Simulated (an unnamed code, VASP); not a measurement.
Two plane-wave programs on AlCu3

```
Al Cu
1.0
    -0.21666    2.62660    2.62660
     2.62660   -0.21666    2.62660
     2.62660    2.62660   -0.21666
Al Cu
1 3
Direct
  0.00000 0.00000 0.00000
  0.50000 0.50000 0.50000
  0.25000 0.25000 0.25000
  0.75000 0.75000 0.75000
```

Alike in both runs: task single point; functional LDA; k mesh 14 × 14 × 14; occupations gaussian, width 0.15 eV; no spin polarisation.

```csv
,VASP,unnamed code
version,VASP 6.6.1,unnamed code
potentials or method,"VASP PAW LDA potentials, release 64 (Al, Cu)","scalar-relativistic, plane waves, PAW"
plane-wave cutoff (eV),520,520
valence electrons in the cell,36,60
```

VASP gave:

```
gap on the k mesh at the Fermi level (eV) : none
rms of the force components (eV/Å)        : 0.057
```

**Question.** Which values does the unnamed code return?

**Answer.** gap on the k mesh at the Fermi level (eV): none; rms of the force components (eV/Å): 0.063.

The unnamed code warns that its potentials were made for another functional, while VASP's fit it. LDA's correlation is that of Perdew and Zunger in VASP and of Perdew and Wang (1992) in the unnamed code. Atom by atom the forces differ by 0.005 eV/Å (rms over components). A gap of «none» marks a metal or a gap that the smearing closes. VASP's potentials hold 36 valence electrons a cell and the unnamed code's 60, so a difference there can come from the potentials and not from the codes.

How long it took:

|  | VASP | unnamed code |
| --- | --- | --- |
| wall time | not given | 44 s |
| run on | 1 core | 2 threads |
| processor | Intel Xeon 6975P-C (Granite Rapids) | Arm Neoverse N1 |
| launch command | `mpirun -np 1 vasp_std > vasp.out` | `dft run input.yaml --threads 2 --pin off --max-ram 4096MiB --backend cpu --events-out ev --progress --plain --runs-dir out` |

Each run was timed once on a host shared with other jobs, which can slow it. A time includes anything else that the run computed. The unnamed code was a development build. These times show the scale of the cost.
